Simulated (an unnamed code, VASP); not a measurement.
Pt: VASP beside the unnamed code

```
Pt
1.0
     0.00000    1.96976    1.96976
     1.96976    0.00000    1.96976
     1.96976    1.96976    0.00000
Pt
1
Cartesian
  0.0000 0.0000 0.0000
```

Alike in both runs: task single point; functional r2SCAN; k mesh 22 × 22 × 22; occupations fermi-dirac, width 0.05 eV; collinear spin.

|  | VASP | unnamed code |
| --- | --- | --- |
| version | VASP 6.6.1 | unnamed code |
| potentials or method | VASP PAW PBE potentials, release 64 (Pt) | plane waves (500 eV) with PAW, scalar-relativistic |
| plane-wave cutoff (eV) | 550 | 500 |
| valence electrons in the cell | 10 | 18 |

```tsv
	VASP	unnamed code	unnamed code less VASP
net moment per atom (μB)	0.00	0.01	+0.008
```

VASP's potentials were made for PBE, not for r2SCAN. VASP's potentials hold 10 valence electrons a cell and the unnamed code's 18, so a difference there can come from the potentials and not from the codes. The unnamed code's warnings: seeded moment not kept, stability check not made.

Neither program's run includes spin-orbit coupling.
